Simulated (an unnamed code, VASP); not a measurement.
**Two plane-wave programs on Mg3Zn2O5**

```xyz
10
Lattice="3.0357 0.0000 0.0000 0.0000 -4.2819 0.0000 -1.5178 2.1409 -7.5693" Properties=species:S:1:pos:R:3 pbc="T T T"
Mg    1.5178   -2.1409   -1.5074
Mg    0.0000    0.0000   -6.0619
Mg    1.5178   -2.1409   -7.5693
Zn    0.0000    0.0000   -3.0218
Zn    1.5178   -2.1409   -4.5476
O     0.0000   -2.1409   -6.0938
O     0.0000   -2.1409   -2.9913
O     0.0000   -2.1409    0.0000
O     1.5178    0.0000   -4.5781
O     1.5178    0.0000   -1.4755
```

Alike in both runs: task single point; functional PBE; k mesh 4 × 4 × 4; occupations gaussian, width 0.1 eV; no spin polarisation.

```csv
,VASP,unnamed code
version,VASP 6.6.1,unnamed code
potentials or method,"VASP PAW PBE potentials, release 64 (Mg, Zn, O)","scalar-relativistic, plane waves, PAW"
plane-wave cutoff (eV),520,420
valence electrons in the cell,60,84
```

|  | VASP | unnamed code | unnamed code less VASP |
| --- | --- | --- | --- |
| gap on the k mesh at the Fermi level (eV) | 2.53 | 2.56 | +0.027 |
| least direct gap on the mesh (eV) | 2.77 | 2.79 | +0.024 |
| pressure (GPa) | -0.1 | 0.0 | +0.06 |
| traceless stress, the component that is largest in VASP (GPa) | 0.12 | 0.14 | +0.020 |
| rms of the force components (eV/Å) | 0.023 | 0.002 | -0.0207 |

Atom by atom the forces differ by 0.021 eV/Å (rms over components). With one functional, cell and mesh, what is left measures potentials, basis and numerics. VASP's potentials hold 60 valence electrons a cell and the unnamed code's 84, so a difference there can come from the potentials and not from the codes.

The k mesh is coarse, so the values compare programs but aren't converged.

Run times:

|  | VASP | unnamed code |
| --- | --- | --- |
| wall time | not given | 1.5 s |
| run on | 1 core | 4 threads |
| processor | Intel Xeon Platinum 8259CL (Skylake/Cascade Lake) | Arm Neoverse V1 |
| launch command | `mpirun -np 1 vasp_std > vasp.out` | `dft run input.yaml --threads 4 --pin off --max-ram 8192MiB --backend cpu --events-out ev --progress --plain --runs-dir out` |

Each time is that of a single run on a shared host, so it is rough. A time includes anything else that the run computed. The unnamed code was a development build. These times show the scale of the cost.
